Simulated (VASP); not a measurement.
# HfZr3Te8 (P-3m1) in VASP: single point with PBE

Aim: the single point of HfZr3Te8 with PBE.

Program: VASP 6.6.1. These are calculated values, not measurements. Logs are shortened: lines on timing, memory, paths and dates and some standing lists are left out, and cuts for length are marked.

### Step 1. The cell of the first run

It takes space group P-3m1 (No. 164, trigonal). The conventional cell has a = 7.940 Å, b = 7.940 Å, c = 7.095 Å, α = 90.00°, β = 90.00°, γ = 120.00°. Within 3.8 Å of Zr (site symmetry 2/m) lie 6 Te at 2.92 Å. Within 3.8 Å of Hf (site symmetry -3m) lie 6 Te at 2.90 Å. Within 4.0 Å of Te (site symmetry m) lie 1 Hf at 2.90 Å and 2 Zr at 2.92 Å and 6 Te at 3.95 to 3.99 Å. Within 3.8 Å of Te (site symmetry 3m) lie 3 Zr at 2.92 Å.

### Step 2. Single point, PBE

INCAR reads:

```
SYSTEM = HfZr3Te8
  PREC = Accurate
  ENCUT = 520
  EDIFF = 1E-7
  ISMEAR = 0
  SIGMA = 0.1
  LREAL = .False.
  LASPH = .True.
  NELM = 100
  ALGO = Normal
  ISIF = 2
  LWAVE = .False.
  LCHARG = .True.
  GGA = PE
  LELF = .True.
  LVHAR = .True.
  NBANDS = 59
```

KPOINTS reads:

```
regular mesh
0
Gamma
  6 6 6
  0 0 0
```

POSCAR reads:

```
HfZr3Te8
1.0
    7.9399511746      0.0000000000      0.0000000000
   -3.9699755873      6.8761994220      0.0000000000
    0.0000000000      0.0000000000      7.0949992000
Zr Hf Te
3 1 8
Direct
    0.0000000000      0.5000000000      0.0000000000
    0.5000000000      0.0000000000      0.0000000000
    0.5000000000      0.5000000000      0.0000000000
    0.0000000000      0.0000000000      0.0000000000
    0.1656575000      0.3313150000      0.2528850000
    0.1656575000      0.8343425000      0.2528850000
    0.6666666667      0.3333333333      0.2540580000
    0.6686850000      0.8343425000      0.2528850000
    0.3313150000      0.1656575000      0.7471150000
    0.3333333333      0.6666666667      0.7459420000
    0.8343425000      0.1656575000      0.7471150000
    0.8343425000      0.6686850000      0.7471150000
```

Potentials or basis: VASP PAW PBE potentials, release 64 (Zr_sv, Hf_pv, Te).

Started as:

```bash
$ cat potpaw_PBE.64/Zr_sv/POTCAR potpaw_PBE.64/Hf_pv/POTCAR potpaw_PBE.64/Te/POTCAR > POTCAR
$ mpirun -np 1 vasp_std > vasp.out
```

OUTCAR:

```text
SYSTEM = HfZr3Te8
   PREC = Accurate
   ENCUT = 520
   EDIFF = 1E-7
   ISMEAR = 0
   LREAL = .False.
   LASPH = .True.
   NELM = 100
   ISIF = 2
   GGA = PE

 ion  position               nearest neighbor table
   1  0.000  0.500  0.000-   7 2.92  10 2.92   6 2.92  11 2.92   5 2.92  12 2.92
   2  0.500  0.000  0.000-   7 2.92  10 2.92   8 2.92   9 2.92   6 2.92  11 2.92
   3  0.500  0.500  0.000-   7 2.92  10 2.92   9 2.92   8 2.92   5 2.92  12 2.92
   4  0.000  0.000  0.000-   5 2.90  12 2.90   8 2.90   9 2.90  11 2.90   6 2.90
   5  0.166  0.331  0.253-   4 2.90   3 2.92   1 2.92
   6  0.166  0.834  0.253-   4 2.90   1 2.92   2 2.92
   7  0.667  0.333  0.254-   2 2.92   1 2.92   3 2.92
   8  0.669  0.834  0.253-   4 2.90   3 2.92   2 2.92
   9  0.331  0.166  0.747-   4 2.90   3 2.92   2 2.92
  10  0.333  0.667  0.746-   2 2.92   1 2.92   3 2.92
  11  0.834  0.166  0.747-   4 2.90   1 2.92   2 2.92
  12  0.834  0.669  0.747-   4 2.90   3 2.92   1 2.92

  LATTYP: Found a hexagonal cell.
 ALAT       =     7.9399511746
 C/A-ratio  =     0.8935822203

  Lattice vectors:

 A1 = (   7.9399511746,   0.0000000000,   0.0000000000)
 A2 = (  -3.9699755873,   6.8761994220,   0.0000000000)
 A3 = (   0.0000000000,   0.0000000000,   7.0949992000)

Analysis of symmetry for initial positions (statically):
=====================================================================
 Subroutine PRICEL returns:
 Original cell was already a primitive cell.

 Routine SETGRP: Setting up the symmetry group for a
 hexagonal supercell.

 Subroutine GETGRP returns: Found 12 space group operations
 (whereof 12 operations were pure point group operations)
 out of a pool of 24 trial point group operations.

The static configuration has the point symmetry D_3d.

Analysis of symmetry for dynamics (positions and initial velocities):
=====================================================================
 Subroutine PRICEL returns:
 Original cell was already a primitive cell.

 Routine SETGRP: Setting up the symmetry group for a
 hexagonal supercell.

 Subroutine GETGRP returns: Found 12 space group operations
 (whereof 12 operations were pure point group operations)
 out of a pool of 24 trial point group operations.

The dynamic configuration has the point symmetry D_3d.

 Subroutine INISYM returns: Found 12 space group operations
 (whereof 12 operations are pure point group operations),
 and found     1 'primitive' translations

----------------------------------------------------------------------------------------

                                     Primitive cell

  volume of cell :     387.3635

  direct lattice vectors                    reciprocal lattice vectors
     7.939951175  0.000000000  0.000000000     0.125945359  0.072714587  0.000000000
    -3.969975587  6.876199422  0.000000000     0.000000000  0.145429174  0.000000000
     0.000000000  0.000000000  7.094999200     0.000000000  0.000000000  0.140944343

  length of vectors
     7.939951175  7.939951175  7.094999200     0.145429174  0.145429174  0.140944343

  position of ions in fractional coordinates (direct lattice)
     0.000000000  0.500000000  0.000000000
     0.500000000  0.000000000  0.000000000
     0.500000000  0.500000000  0.000000000
     0.000000000  0.000000000  0.000000000
     0.165657500  0.331315000  0.252885000
     0.165657500  0.834342500  0.252885000
     0.666666667  0.333333333  0.254058000
     0.668685000  0.834342500  0.252885000
     0.331315000  0.165657500  0.747115000
     0.333333333  0.666666667  0.745942000
     0.834342500  0.165657500  0.747115000
     0.834342500  0.668685000  0.747115000

  ion indices of the primitive-cell ions
   primitive index   ion index
                 1           1
                 2           2
                 3           3
                 4           4
                 5           5
                 6           6
                 7           7
                 8           8
                 9           9
                10          10
                11          11
                12          12

----------------------------------------------------------------------------------------

 KPOINTS: regular mesh

Automatic generation of k-mesh.
 Grid dimensions read from file:
 generate k-points for:    6    6    6

 Generating k-lattice:

  Cartesian coordinates                     Fractional coordinates (reciprocal lattice)
     0.020990893  0.012119098  0.000000000     0.166666667  0.000000000  0.000000000
     0.000000000  0.024238196  0.000000000     0.000000000  0.166666667  0.000000000
     0.000000000  0.000000000  0.023490724     0.000000000  0.000000000  0.166666667

  Length of vectors
     0.024238196  0.024238196  0.023490724

  Shift w.r.t. Gamma in fractional coordinates (k-lattice)
     0.000000000  0.000000000  0.000000000

 Subroutine IBZKPT returns following result:
 ===========================================

 Found     34 irreducible k-points:

 Following reciprocal coordinates:
            Coordinates               Weight
  0.000000  0.000000  0.000000      1.000000
  0.166667  0.000000  0.000000      6.000000
  0.333333  0.000000  0.000000      6.000000
  0.500000  0.000000  0.000000      3.000000
  0.166667  0.166667  0.000000      6.000000
  0.333333  0.166667  0.000000     12.000000
[... 16 lines left out ...]
  0.500000  0.000000  0.333333      6.000000
  0.166667  0.166667  0.333333     12.000000
 [... further k-points ...]
   k-points           NKPTS =     34   k-points in BZ     NKDIM =     34   number of bands    NBANDS=     59
   number of dos      NEDOS =    301   number of ions     NIONS =     12
   total plane-waves  NPLWV = 194400
   dimension x,y,z NGX =    60 NGY =   60 NGZ =   54
   dimension x,y,z NGXF=   120 NGYF=  120 NGZF=  108
   ions per type =               3   1   8
   NGX,Y,Z   is equivalent  to a cutoff of  12.56, 12.56, 12.65 a.u.
   NGXF,Y,Z  is equivalent  to a cutoff of  25.13, 25.13, 25.31 a.u.
 SYSTEM =  HfZr3Te8
   PREC   = accura    normal or accurate (medium, high low for compatibility)
   ISTART =      0    job   : 0-new  1-cont  2-samecut
   ICHARG =      2    charge: 1-file 2-atom 10-const
   ISPIN  =      1    spin polarized calculation?
   LNONCOLLINEAR =      F non collinear calculations
   LSORBIT =      F    spin-orbit coupling
   LASPH  =      T    aspherical Exc in radial PAW
   ENCUT  =  520.0 eV  38.22 Ry    6.18 a.u.  14.76 14.76 13.19*2*pi/ulx,y,z
   NELM   =    100;   NELMIN=  2; NELMDL= -5     # of ELM steps
   EDIFF  = 0.1E-06   stopping-criterion for ELM
   LREAL  =      F    real-space projection
   EDIFFG = 0.1E-05   stopping-criterion for IOM
   NSW    =      0    number of steps for IOM
   IBRION =     -1    ionic relax: 0-MD 1-quasi-New 2-CG
   NFREE  =      0    steps in history (QN), initial steepest desc. (CG)
   ISIF   =      2    stress and relaxation
   ISYM   =      2    0-nonsym 1-usesym 2-fastsym
   POTIM  = 0.5000    time-step for ionic-motion
   TEBEG  =    0.0;   TEEND  =   0.0 temperature during run
   PSTRESS=    0.0 pullay stress
   NELECT =      94.0000    total number of electrons
   NUPDOWN=      -1.0000    fix difference up-down
   EMIN   =  10.00;   EMAX   =-10.00  energy-range for DOS
   EFERMI =   0.00;   METHOD = LEGACY
   ISMEAR =     0;   SIGMA  =   0.10  broadening in eV -4-tet -1-fermi 0-gaus
   EFERMI_NEDOS =   21; number of points for ismear=-14 and -15
   IALGO  =     38    algorithm
   IMIX   =      4    mixing-type and parameters
     AMIX     =   0.40;   BMIX     =  1.00
     AMIX_MAG =   1.60;   BMIX_MAG =  1.00
  volume/ion in A,a.u.               =      32.28       217.84
  Fermi-wavevector in a.u.,A,eV,Ry     =   1.021123  1.929642 14.186678  1.042691
  Thomas-Fermi vector in A             =   2.154730
   LORBIT       =      0    0 simple, 1 ext, 2 COOP (PROOUT), +10 PAW based schemes
   GGA     = PE    functional components
   LHFCALC =     F    Hartree Fock is set to
   AEXX    =    0.0000 exact exchange contribution
   IVDW    =     0    specifies the selected vdW correction
   LEPSILON=     F    determine dielectric tensor
   LRPA    =     F    only Hartree local field effects (RPA)
 non-spin polarized calculation
 Gauss-broadening in eV      SIGMA  =   0.10
  energy-cutoff  :      520.00
  volume of cell :      387.36
 maximum number of plane-waves:     10497
 NGX is ok and might be reduce to    60
   NGX = 29   NGY = 29   NGZ = 27

 number of electron      94.0000004 magnetization

 Free energy of the ion-electron system (eV)
  ---------------------------------------------------
  ext. energy  EPLUGINS =         0.00000000
  ---------------------------------------------------
  free energy    TOTEN  =       -71.13783616 eV

  energy without entropy =      -71.11906506  energy(sigma->0) =      -71.12845061

 E-fermi :   5.4937     XC(G=0):  -9.1964

 val. band max:        5.4793051428   @ k =   0.1667   0.0000   0.1667
 cond. band min:       5.4940691563   @ k =   0.0000   0.0000   0.1667
 fundamental gap:      0.0147640135
 Fermi energy:         5.4936947889

 k-point     1 :       0.0000    0.0000    0.0000
  band No.  band energies     occupation
      1     -44.1639      2.00000
      2     -44.1593      2.00000
      3     -44.1593      2.00000
      4     -26.0472      2.00000
      5     -26.0472      2.00000
      6     -25.9980      2.00000
[... 51 lines left out ...]
     58       7.9995      0.00000
     59       7.9995      0.00000

 k-point     2 :       0.1667    0.0000    0.0000
  band No.  band energies     occupation
      1     -44.1636      2.00000
      2     -44.1596      2.00000
      3     -44.1593      2.00000
      4     -26.0472      2.00000
      5     -26.0472      2.00000
      6     -25.9980      2.00000
[... 51 lines left out ...]
     58       7.9082      0.00000
     59       7.9363      0.00000

 k-point     3 :       0.3333    0.0000    0.0000
  band No.  band energies     occupation
      1     -44.1629      2.00000
      2     -44.1603      2.00000
      3     -44.1593      2.00000
      4     -26.0472      2.00000
      5     -26.0471      2.00000
      6     -25.9980      2.00000
[... 1238 lines left out ...]
      5     -26.0470      2.00000
      6     -25.9980      2.00000
[... 51 lines left out ...]
     58       7.8551      0.00000
     59       7.8781      0.00000

 k-point    24 :       0.1667    0.1667    0.3333
  band No.  band energies     occupation
      1     -44.1631      2.00000
      2     -44.1601      2.00000
      3     -44.1593      2.00000
      4     -26.0472      2.00000
      5     -26.0471      2.00000
      6     -25.9980      2.00000
[... 51 lines left out ...]
     58       7.8418      0.00000
     59       7.9623      0.00000

 [... further k-points ...]

------------------------ aborting loop because EDIFF is reached ----------------------------------------

  FORCE on cell =-STRESS in cart. coord.  units (eV):
  Direction    XX          YY          ZZ          XY          YZ          ZX
  --------------------------------------------------------------------------------------
  -------------------------------------------------------------------------------------
  Total       -0.0735818     -0.0735818     -0.0500187      0.0000000      0.0000000      0.0000000
  in kB       -0.3043424     -0.3043424     -0.2068827      0.0000000      0.0000000      0.0000000
  external PRESSURE =      -0.2718558 kB  Pullay stress =       0.0000000 kB

 VOLUME and BASIS-vectors are now :
 -----------------------------------------------------------------------------
  energy-cutoff  :      520.00
  volume of cell :      387.36
      direct lattice vectors                 reciprocal lattice vectors
     7.939951175  0.000000000  0.000000000     0.125945359  0.072714587  0.000000000
    -3.969975587  6.876199422  0.000000000     0.000000000  0.145429174  0.000000000
     0.000000000  0.000000000  7.094999200     0.000000000  0.000000000  0.140944343

 POSITION                                       TOTAL-FORCE (eV/Angst)
 -----------------------------------------------------------------------------------
     -1.98499      3.43810      0.00000         0.000000      0.000000      0.000000
      3.96998      0.00000      0.00000         0.000000      0.000000      0.000000
      1.98499      3.43810      0.00000         0.000000      0.000000      0.000000
      0.00000      0.00000      0.00000         0.000000      0.000000      0.000000
      0.00000      2.27819      1.79422         0.000000     -0.018641     -0.003268
     -1.99701      5.73711      1.79422        -0.016144      0.009321     -0.003268
      3.96998      2.29207      1.80254         0.000000      0.000000      0.009056
      1.99701      5.73711      1.79422         0.016144      0.009321     -0.003268
      1.97297      1.13909      5.30078        -0.016144     -0.009321      0.003268
     -0.00000      4.58413      5.29246         0.000000      0.000000     -0.009056
      5.96698      1.13909      5.30078         0.016144     -0.009321      0.003268
      3.96998      4.59801      5.30078        -0.000000      0.018641      0.003268
 -----------------------------------------------------------------------------------
    total drift:                                0.000000     -0.000000     -0.000000

  FREE ENERGIE OF THE ION-ELECTRON SYSTEM (eV)
  ---------------------------------------------------
  free  energy   TOTEN  =       -71.1378361577 eV

  energy  without entropy=      -71.1190650614  energy(sigma->0) =      -71.12845061
```

Run time: 52 min. Hardware: 1 thread of Intel Xeon 8259CL, shared host; peak memory 0.9 GiB.

What came out:

```yaml
Free_energy: -71.1378 eV
Pressure: 0.0 GPa
Largest_force: 0.019 eV/Å
Band_gap_on_the_k_mesh: zero (bands 47 and 48 overlap by 0.26 eV)
```

Forces in eV/Å, atoms in the order of the input:
```
Zr   0.000  0.000  0.000
Zr   0.000  0.000  0.000
Zr   0.000  0.000  0.000
Hf   0.000  0.000  0.000
Te   0.000 -0.019 -0.003
Te  -0.016  0.009 -0.003
Te   0.000  0.000  0.009
Te   0.016  0.009 -0.003
Te  -0.016 -0.009  0.003
Te   0.000  0.000 -0.009
Te   0.016 -0.009  0.003
Te   0.000  0.019  0.003
```

Caveat: spin-orbit coupling is left out, which moves the levels of the heavy elements; this functional lacks dispersion, which binds layers or chains, so the pressure and a relaxed spacing across them are unreliable.
